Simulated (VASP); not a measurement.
Set up this calculation in VASP 6.6.1, as the native input.

```yaml
Task: single point
Functional: RPBE
Potentials_or_basis: VASP PAW PBE potentials, release 64 (La)
Cutoff: 520 eV
k_mesh: 12 × 12 × 12
Occupations: fermi-dirac, width 0.1 eV
Spin: no spin polarisation
Dipole_correction: no
Further_INCAR_settings: ALGO = Normal; EDIFF = 1e-07; NBANDS = 12
```

The structure of La lies in POSCAR:

```
La
1.0
   -2.2359389439      2.2359389439      2.2359389439
    2.2359389439     -2.2359389439      2.2359389439
    2.2359389439      2.2359389439     -2.2359389439
La
1
Direct
    0.0000000000      0.0000000000      0.0000000000
```

This isn't the form of La at room conditions, which is double hcp.

The input as run:

INCAR

```
PREC = Accurate
ENCUT = 520
EDIFF = 1E-7
ISMEAR = -1
SIGMA = 0.1
LREAL = False
LASPH = True
NELM = 80
ALGO = Normal
ISIF = 2
LWAVE = False
LCHARG = True
GGA = RP
LELF = True
LVHAR = True
NBANDS = 12
```

KPOINTS

```
Automatic mesh
0
Gamma
  12 12 12
```

Potentials or basis: VASP PAW PBE potentials, release 64 (La).

Launch:

```bash
$ cat potpaw_PBE.64/La/POTCAR > POTCAR
$ mpirun -np 1 vasp_std > vasp.out
```

Results of the run:

```
Pressure               : -2.3 GPa
Band gap on the k mesh : zero (an odd number of electrons rules out a gap without spin polarisation)
```

Caveat: the PAW data sets were made with another functional, which shifts forces and pressure a little; spin-orbit coupling is left out, which moves the levels of the heavy elements.

It took 97 s on 1 thread of Intel(R) Xeon(R) Platinum 8259CL CPU @ 2.50GHz (Skylake/Cascade Lake), with other jobs on the host, peak memory 0.2 GiB.
